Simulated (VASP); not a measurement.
Here is a VASP 6.6.1 calculation.

The input INCAR:

```
ALGO = Normal
EDIFF = 1E-7
EDIFFG = -0.01
ENCUT = 500
GGA = PS
GGA_COMPAT = F
IBRION = 2
ISIF = 3
ISMEAR = 0
LASPH = T
LCHARG = F
LREAL = F
LWAVE = F
NELM = 120
NELMIN = 4
NSW = 50
PREC = Accurate
SIGMA = 0.05
```

Contents of KPOINTS:

```
k-points
0
Gamma
  6 6 6
```

POSCAR

```
Au
1.0
    4.0844666763      0.0000000000      0.0000000000
    0.0000000000      4.0844666763      0.0000000000
    0.0000000000      0.0000000000      4.0844666763
Au
4
Direct
    0.0000000000      0.0000000000      0.0000000000
    0.0000000000      0.5000000000      0.5000000000
    0.5000000000      0.0000000000      0.5000000000
    0.5000000000      0.5000000000      0.0000000000
```

Potentials or basis: VASP PAW PBE potentials, release 64 (Au).

Launch:

```console
$ cat potpaw_PBE.64/Au/POTCAR > POTCAR
$ mpirun -np 1 vasp_std > vasp.out
```

Task: Estimate the space group after relaxing (to 0.1 Å).

Result: Fm-3m (No. 225).

Task: Predict the relaxed volume.

Result: 17.01 Å³/atom.

Task: What does it give for the relaxed cell?

Result: a = 4.082 Å, b = 4.082 Å, c = 4.082 Å, α = 90.00°, β = 90.00°, γ = 90.00°.

Final structure:
```
Au
1.0
     4.08225    0.00000    0.00000
     0.00000    4.08225    0.00000
     0.00000    0.00000    4.08225
Au
4
Cartesian
  0.0000 0.0000 0.0000
  0.0000 2.0411 2.0411
  2.0411 0.0000 2.0411
  2.0411 2.0411 0.0000
```

Caveat: the PAW data sets were made with another functional, which shifts forces and pressure a little.

Run time: the PBEsol cell relaxation behind this (4 atoms in its input) took 45 s (wall time) on one MPI rank of Intel Xeon (Emerald Rapids). The host was shared, so the time is rough.
